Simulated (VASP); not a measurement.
Set up this calculation in VASP 6.6.1, as the native input.

```
Task                   : single point
Functional             : PBEsol
Potentials or basis    : VASP PAW PBE potentials, release 64 (Hf_pv, N)
Cutoff                 : 520 eV
k mesh                 : 18 × 18 × 18
Occupations            : gaussian, width 0.15 eV
Spin                   : no spin polarisation
Dipole correction      : no
Further INCAR settings : ALGO = Normal; EDIFF = 1e-06; NBANDS = 14
```

The structure of HfN lies in POSCAR:

```
HfN
1.0
    0.0000000000      2.2590000000      2.2590000000
    2.2590000000      0.0000000000      2.2590000000
    2.2590000000      2.2590000000      0.0000000000
Hf N
1 1
Direct
    0.0000000000      0.0000000000      0.0000000000
    0.4843491195      0.5000000000      0.5000000000
```

This cell differs from its parent crystal: all N atoms moved +0.050 Å, as atom 2 towards its neighbour atom 2 (N) at 3.195 Å.

The input as run:

INCAR

```
SYSTEM = HfN
PREC = Accurate
ENCUT = 520
EDIFF = 1E-6
ISMEAR = 0
SIGMA = 0.15
LREAL = .FALSE.
LASPH = .TRUE.
NELM = 100
ALGO = Normal
ISIF = 2
LWAVE = .FALSE.
LCHARG = .TRUE.
GGA = PS
LELF = .TRUE.
LVHAR = .TRUE.
NBANDS = 14
```

KPOINTS

```
regular mesh
0
G
  18 18 18
  0 0 0
```

Potentials or basis: VASP PAW PBE potentials, release 64 (Hf_pv, N).

Launch:

```sh
$ cat potpaw_PBE.64/Hf_pv/POTCAR potpaw_PBE.64/N/POTCAR > POTCAR
$ mpirun -np 1 vasp_std > vasp.out
```

Results of the run:

* Pressure: -4.8 GPa
* Largest force: 0.578 eV/Å
* Band gap on the k mesh: zero (an odd number of electrons rules out a gap without spin polarisation)

Caveat: the cell differs from its parent crystal (all N atoms moved +0.050 Å, as atom 2 towards its neighbour atom 2 (N) at 3.195 Å); the cell stands under tension; the PAW data sets were made with another functional, which shifts forces and pressure a little; spin-orbit coupling is left out, which moves the levels of the heavy elements; an odd number of electrons without spin polarisation forces a metal; a magnetic or distorted state may lie lower.

It took 85 s on 1 thread of Intel(R) Xeon(R) 6975P-C (Granite Rapids) (shared host), peak memory 0.39 GiB.
